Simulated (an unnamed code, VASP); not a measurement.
# One calculation of Sn3O, two programs

File INCAR:

```
SYSTEM = Sn3O
ALGO = Normal ; EDIFF = 1E-6
EDIFFG = -0.001 ; ENCUT = 600
GGA = PE ; IBRION = 2
ISIF = 3 ; ISMEAR = -1
LASPH = .True. ; LCHARG = .False.
LREAL = .False. ; LWAVE = .False.
NELM = 100 ; NSW = 80
PREC = Accurate ; SIGMA = 0.15
```

File KPOINTS:

```
k-points
0
Gamma
  6 6 6
  0 0 0
```

POSCAR

```
Sn3O
1.0
    6.0537377250      0.0000000000      0.0000000000
   -3.0268688625      5.2426906577      0.0000000000
    0.0000000000      0.0000000000      5.7848468339
Sn O
6 2
Direct
    0.3339176308      0.0000000000      0.0000000000
    0.3339176308      0.3339176308      0.5000000000
    0.0000000000      0.3339176308      0.0000000000
    0.6660823692      0.0000000000      0.5000000000
    0.6660823692      0.6660823692      0.0000000000
    0.0000000000      0.6660823692      0.5000000000
    0.3333333333      0.6666666667      0.2500000000
    0.6666666667      0.3333333333      0.7500000000
```

Input for the unnamed code:

```yaml
crystal:
  lattice:
    - [6.053737725, 0.0, 0.0]
    - [-3.0268688625, 5.2426906577, 0.0]
    - [0.0, 0.0, 5.7848468339]
  atoms:
    - { symbol: Sn, position: [0.3339176308, 0.0, 0.0] }
    - { symbol: Sn, position: [0.3339176308, 0.3339176308, 0.5] }
    - { symbol: Sn, position: [0.0, 0.3339176308, 0.0] }
    - { symbol: Sn, position: [0.6660823692, 0.0, 0.5] }
    - { symbol: Sn, position: [0.6660823692, 0.6660823692, 0.0] }
    - { symbol: Sn, position: [0.0, 0.6660823692, 0.5] }
    - { symbol: O, position: [0.3333333333, 0.6666666667, 0.25] }
    - { symbol: O, position: [0.6666666667, 0.3333333333, 0.75] }
basis:
  ecutwfc: 420
kpoints:
  mp_grid: { grid: [6, 6, 6] }
hamiltonian:
  xc: pbe
scf:
  occupations: { method: fermi_dirac, width: 0.15 }
output:
  forces: true
  stress: true
  eigenvalues: true
relax:
  adjacent_minimum: "off"
  f_tol: 0.001
  max_steps: 60
  cell: { stress_tol: 0.01 }
```

Alike in both runs: task relaxation of cell and atoms; functional PBE; k mesh 6 × 6 × 6; occupations fermi-dirac, width 0.15 eV; no spin polarisation.

|  | VASP | unnamed code |
| --- | --- | --- |
| version | VASP 6.6.1 | unnamed code |
| potentials or method | VASP PAW PBE potentials, release 64 (Sn_d, O) | scalar-relativistic, plane waves, PAW |
| plane-wave cutoff (eV) | 600 | 420 |
| valence electrons in the cell | 96 | 96 |

|  | VASP | unnamed code | unnamed code less VASP |
| --- | --- | --- | --- |
| gap on the k mesh at the Fermi level, each at its own relaxed structure (eV) | none | none | - |
| relaxed volume (Å³/atom) | 22.87 | 22.89 | +0.014 |
| relaxed length of the cell vector where the two differ most in proportion (Å) | 5.908 | 5.911 | +0.0030 |

A gap of «none» marks a metal or a gap that the smearing closes.

Run times:

|  | unnamed code | VASP |
| --- | --- | --- |
| wall time | 134 s | not given |
| run on | 2 threads | 1 core |
| processor | Intel Xeon 6975P-C (Granite Rapids) | Intel Xeon 6975P-C (Granite Rapids) |
| launch command | `dft run input.yaml --threads 2 --pin off --max-ram 7168MiB --backend cpu --events-out ev --progress --plain --runs-dir out` | `mpirun -np 1 vasp_std > vasp.out` |

Each run was timed once on a shared host, so it is rough. The unnamed code's time covers its whole relaxation, of 19 steps. The unnamed code was a development build. These times show the scale of the cost.
